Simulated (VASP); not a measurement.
Set up this calculation in VASP 6.6.1, as the native input.

```
Task                   : single point
Functional             : PBE
Potentials or basis    : VASP PAW PBE potentials, release 64 (Zn, Ge_d, N)
Cutoff                 : 520 eV
k mesh                 : 6 × 4 × 4
Occupations            : gaussian, width 0.2 eV
Spin                   : no spin polarisation
Dipole correction      : no
Further INCAR settings : ALGO = Normal; EDIFF = 1e-07; NBANDS = 53
```

The structure of Zn2GeN lies in POSCAR:

```
Zn2GeN
1.0
   -2.3847151777      2.3888297258      0.0000000000
    0.0000000000      0.0000000000     -6.1402653854
   -4.7694303554     -4.7776594515      0.0000000000
Zn Ge N
4 2 2
Direct
    0.5000000000      0.8121866900      0.7500000000
    0.5000000000      0.8121866900      0.2500000000
    0.5000000000      0.1878133100      0.7500000000
    0.5000000000      0.1878133100      0.2500000000
    0.0000000000      0.5000000000      1.0000000000
    0.0000000000      0.5000000000      0.5000000000
    0.5000000000      0.5000000000      0.7500000000
    0.5000000000      0.5000000000      0.2500000000
```

The input as run:

INCAR

```
SYSTEM = Zn2GeN
PREC = Accurate
ENCUT = 520
EDIFF = 1E-7
ISMEAR = 0
SIGMA = 0.2
LREAL = .False.
LASPH = .True.
NELM = 80
ALGO = Normal
ISIF = 2
LWAVE = .False.
LCHARG = .False.
GGA = PE
NBANDS = 53
```

KPOINTS

```
Automatic mesh
0
Gamma
  6 4 4
  0 0 0
```

Potentials or basis: VASP PAW PBE potentials, release 64 (Zn, Ge_d, N).

The run is started by

```bash
$ cat potpaw_PBE.64/Zn/POTCAR potpaw_PBE.64/Ge_d/POTCAR potpaw_PBE.64/N/POTCAR > POTCAR
$ mpirun -np 1 vasp_std > vasp.out
```

It gave:

* Pressure: 0.4 GPa
* Largest force: 0.050 eV/Å
* Band gap on the k mesh: zero (bands 43 and 44 overlap by 2.12 eV)

Run time: 3.9 min on 1 thread of Intel(R) Xeon(R) Platinum 8488C (Sapphire Rapids) (shared host), peak memory 0.4 GiB.
